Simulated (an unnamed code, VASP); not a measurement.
## As in VASP and in the unnamed code

```
As
1.0
     3.57090    0.00000    0.00000
    -1.78545    3.09249    0.00000
     0.00000    0.00000   26.60000
As
2
Direct
  0.33333 0.66667 0.26319
  0.66667 0.33333 0.31576
```

Alike in both runs: functional PBE; dispersion D3(BJ); k mesh 12 × 12 × 1; occupations gaussian, width 0.03 eV; no spin polarisation.

The unnamed code relaxed the structure, and its values are those at the end. VASP's run is a single point on that final structure, the one shown.

|  | VASP | unnamed code |
| --- | --- | --- |
| version | VASP 6.6.1 | unnamed code |
| potentials or method | VASP PAW PBE potentials, release 64 (As_d) | scalar-relativistic, plane waves, PAW |
| plane-wave cutoff (eV) | 400 | 420 |
| valence electrons in the cell | 30 | 30 |

VASP gave:

- gap on the k mesh at the Fermi level (eV): 1.55
- least direct gap on the mesh (eV): 2.04
- rms of the force components (eV/Å): 0.013

Q: Which values does the unnamed code return?

A: gap on the k mesh at the Fermi level (eV): 1.54; least direct gap on the mesh (eV): 2.05; rms of the force components (eV/Å): 0.001.

The unnamed code's warnings: slab cell height set, structure snapped to symmetry.

Run times:

- unnamed code: 21 s of wall time on 2 threads of an Intel Xeon Platinum 8259CL (Skylake/Cascade Lake), started by `dft run input.yaml --threads 2 --pin off --max-ram 5120MiB --backend cpu --events-out ev --progress --plain --runs-dir out`.

Each time is that of a single run on a shared host, so it is rough. The unnamed code's time covers its whole relaxation, of 5 steps. The unnamed code was a development build. These times show the scale of the cost.
